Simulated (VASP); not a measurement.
Set up this calculation in VASP 6.6.1, as the native input.

| Property | Result |
| --- | --- |
| Task | single point |
| Functional | PBE |
| Potentials or basis | VASP PAW PBE potentials, release 64 (Ti_sv, O) |
| Cutoff | 520 eV |
| k mesh | 8 × 8 × 8 |
| Occupations | gaussian, width 0.01 eV |
| Spin | no spin polarisation |
| Dipole correction | no |
| Further INCAR settings | ALGO = Normal; EDIFF = 1e-06; NBANDS = 33 |

The structure of TiO2 lies in POSCAR:

```
TiO2
1.0
   -1.8794009597      1.8794009597      4.7253708500
    1.8794009597     -1.8794009597      4.7253708500
    1.8794009597      1.8794009597     -4.7253708500
Ti O
2 4
Direct
    0.0000000000      0.0000000000      0.0000000000
    0.7500000000      0.2500000000      0.5000000000
    0.2081000000      0.2081000000      0.0000000000
    0.9581000000      0.4581000000      0.5000000000
    0.5419000000      0.0419000000      0.5000000000
    0.7919000000      0.7919000000      0.0000000000
```

The input as run:

INCAR

```
SYSTEM = TiO2
  PREC = Accurate
  ENCUT = 520
  EDIFF = 1E-6
  ISMEAR = 0
  SIGMA = 0.01
  LREAL = .FALSE.
  LASPH = .TRUE.
  NELM = 100
  ALGO = Normal
  ISIF = 2
  LWAVE = .FALSE.
  LCHARG = .TRUE.
  GGA = PE
  LELF = .TRUE.
  LVHAR = .TRUE.
  NBANDS = 33
```

KPOINTS

```
regular mesh
0
G
  8 8 8
  0 0 0
```

Potentials or basis: VASP PAW PBE potentials, release 64 (Ti_sv, O).

Command:

```console
$ cat potpaw_PBE.64/Ti_sv/POTCAR potpaw_PBE.64/O/POTCAR > POTCAR
$ mpirun -np 1 vasp_std > vasp.out
```

Results of the run:

- Pressure: 10.7 GPa
- Largest force: 0.250 eV/Å
- Band gap on the k mesh: 2.19 eV (least direct gap 2.49 eV)

Caveat: the cell stands under pressure.

Wall time 4.9 min on 1 thread of Intel(R) Xeon(R) 6975P-C (Granite Rapids), with other jobs on the host, peak memory 0.29 GiB.
